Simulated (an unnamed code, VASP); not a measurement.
Given: the input of a run of VASP 6.6.1 on I.

INCAR

```
PREC     = Accurate       # precision mode
ENCUT    = 600            # plane-wave cutoff, eV
EDIFF    = 1E-7           # SCF threshold, eV
ISMEAR   = -1             # smearing method
SIGMA    = 0.05           # smearing width, eV
LREAL    = False          # projectors in reciprocal space
LASPH    = True           # aspherical terms in the spheres
NELM     = 80             # most SCF steps
ALGO     = Normal         # electronic algorithm
ISIF     = 3              # what is computed and relaxed
LWAVE    = False          # write WAVECAR
LCHARG   = False          # write CHGCAR
GGA      = PS             # functional
IBRION   = 2              # ionic algorithm
NSW      = 60             # ionic steps
EDIFFG   = -0.01          # ionic threshold
```

File KPOINTS:

```
regular mesh
0
Gamma
  7 7 11
```

File POSCAR:

```
I
1.0
    2.5383465792     -3.7066249365      0.0000000000
    2.5383465792      3.7066249365      0.0000000000
   -1.6208748370      0.0000000000      2.3810977968
I
1
Direct
    0.5000000000      0.5000000000      0.5000000000
```

Potentials or basis: VASP PAW PBE potentials, release 64 (I).

Run with:

```bash
$ cat potpaw_PBE.64/I/POTCAR > POTCAR
$ mpirun -np 1 vasp_std > vasp.out
```

**Question.** Set up the same calculation for the unnamed code. Potentials there: unnamed-code PAW.

**Answer.** As run (the cutoff follows the program's own potentials):

File input.yaml:

```yaml
crystal:
  lattice:
    - [2.5383465792, -3.7066249365, 0.0]
    - [2.5383465792, 3.7066249365, 0.0]
    - [-1.620874837, 0.0, 2.3810977968]
  atoms:
    - { symbol: I, position: [0.5, 0.5, 0.5] }
hamiltonian:
  xc: pbesol
  pseudopotentials: { kind: paw }
kpoints:
  mp_grid: { grid: [7, 7, 11] }
scf:
  occupations: { method: fermi_dirac, width: 0.05 }
output:
  forces: true
  stress: true
  eigenvalues: true
relax:
  f_tol: 0.01
  max_steps: 40
  cell: { stress_tol: 0.05 }
```

Potentials or basis: unnamed-code PAW.

Command:

```bash
$ dft run input.yaml --threads 2 --pin off --max-ram 5632MiB --backend cpu --events-out ev --progress --plain --runs-dir out
```

Both were run:

|  | VASP | unnamed code | unnamed code less VASP |
| --- | --- | --- | --- |
| gap on the k mesh at the Fermi level, each at its own relaxed structure (eV) | none | none | - |
| relaxed volume (Å³/atom) | 37.78 | 37.78 | -0.001 |
| relaxed cell length with the largest relative difference (Å) | 4.370 | 4.365 | -0.0051 |

VASP's potentials were made for PBE, not for PBEsol. A gap of «none» marks a metal or a gap that the smearing closes. VASP's potentials hold 7 valence electrons a cell and the unnamed code's 17, so a difference there can come from the potentials and not from the codes.

Spin-orbit coupling is off throughout. Noted on VASP's run: the volume moved by over 15 %. Noted on the unnamed code's run: the volume moved by over 15 %; the plane-wave basis is chosen anew once the cell has moved, so the energies of steps on either side of that aren't comparable.

Cost of the runs:

- unnamed code: 32 s of wall time on 2 threads of an Arm Neoverse V2, started by `dft run input.yaml --threads 2 --pin off --max-ram 5632MiB --backend cpu --events-out ev --progress --plain --runs-dir out`.

Each run was timed once on a shared host, so it is rough. The unnamed code's time covers its whole relaxation, of 14 steps. The unnamed code was a development build. These times show the scale of the cost.
